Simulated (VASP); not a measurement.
The system is ZnO.

```
CELL_PARAMETERS angstrom
1.49042 0.86049 2.39626
-1.49042 0.86049 2.39626
0.00000 -1.72098 2.39626
ATOMIC_POSITIONS crystal
Zn 0.00000 0.00000 0.00000
O 0.50000 0.50000 0.50000
```

```yaml
Program: VASP 6.6.1
Task: relaxation of cell and atoms
Functional: r2SCAN
Potentials_or_basis: VASP PAW PBE potentials, release 64 (Zn, O)
Cutoff: 600 eV
k_mesh: 12 × 12 × 12
Occupations: gaussian, width 0.1 eV
Spin: no spin polarisation
```

At the start: pressure 12.6 GPa; volume 9.22 Å³/atom.

**Question.** How do energy, volume and symmetry change on relaxing?

**Answer.** Over 5 steps the energy falls by 20.5 meV/atom and the volume is 9.78 Å³/atom (+6.1 %); space group Fm-3m (No. 225, to 0.1 Å) before and after.

Step by step:
```
step  energy change (eV)  largest force (eV/Å)  pressure (GPa)  volume (Å³)
   1              0.0000                0.0000           12.61        18.44
   2             -0.0175                0.0000           -7.64        20.44
   3             -0.0403                0.0000            0.31        19.53
   4             -0.0403                0.0000           -0.18        19.57
   5             -0.0410                0.0000           -0.14        19.57
```

Final structure:
```
CELL_PARAMETERS angstrom
1.51527 0.87484 2.46027
-1.51527 0.87484 2.46027
0.00000 -1.74968 2.46027
ATOMIC_POSITIONS crystal
Zn 0.00000 0.00000 0.00000
O 0.50000 0.50000 0.50000
```

Caveat: the PAW data sets were made with another functional, which shifts forces and pressure a little.

Run time: the r2SCAN cell relaxation behind this (2 atoms in its input) needed 6.4 min on one MPI rank of AMD EPYC 9R45 (Zen 5). Command: `mpirun -np 1 vasp_std > vasp.out`. The host was shared with other jobs.
